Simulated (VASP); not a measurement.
Write the native input for VASP 6.6.1 that does the following.

- Task: single point
- Functional: PBEsol
- Potentials or basis: VASP PAW PBE potentials, release 64 (Si, S)
- Cutoff: 400 eV
- k mesh: 9 × 9 × 1
- Occupations: fermi-dirac, width 0.05 eV
- Spin: no spin polarisation
- Dipole correction: no
- Further INCAR settings: ALGO = Normal; EDIFF = 1e-06; NBANDS = 15; NELMDL = -8

The structure of SiS2 lies in POSCAR:

```
SiS2
1.0
    3.4601414961      0.0000000000      0.0000000000
   -1.7300707481      2.9965704364      0.0000000000
    0.0000000000      0.0000000000     18.0000000000
Si S
1 2
Direct
    0.0000000000      0.0000000000      0.5000000000
    0.3333330000      0.6666670000      0.5705690000
    0.6666670000      0.3333330000      0.4294310000
```

One way to write it, as run:

INCAR

```
SYSTEM = SiS2
  PREC = Accurate
  ENCUT = 400
  EDIFF = 1E-6
  ISMEAR = -1
  SIGMA = 0.05
  LREAL = .False.
  LASPH = .True.
  NELM = 120
  ALGO = Normal
  ISIF = 2
  LWAVE = .False.
  LCHARG = .False.
  GGA = PS
  NBANDS = 15
  GGA_COMPAT = .False.
  NELMDL = -8
```

KPOINTS

```
regular mesh
0
Gamma
  9 9 1
  0 0 0
```

Potentials or basis: VASP PAW PBE potentials, release 64 (Si, S).

Run with:

```sh
$ cat potpaw_PBE.64/Si/POTCAR potpaw_PBE.64/S/POTCAR > POTCAR
$ mpirun -np 1 vasp_std > vasp.out
```

Results of the run:

| Property | Result |
| --- | --- |
| Largest force | 0.008 eV/Å |
| Band gap on the k mesh | 1.51 eV (least direct gap 1.93 eV) |

Caveat: there is no dipole correction, which matters where the two faces differ; the PAW data sets were made with another functional, which shifts forces and pressure a little.

Run time: 37 s on 1 thread of Intel(R) Xeon(R) Processor (Emerald Rapids), with other jobs on the host, peak memory 0.24 GiB.
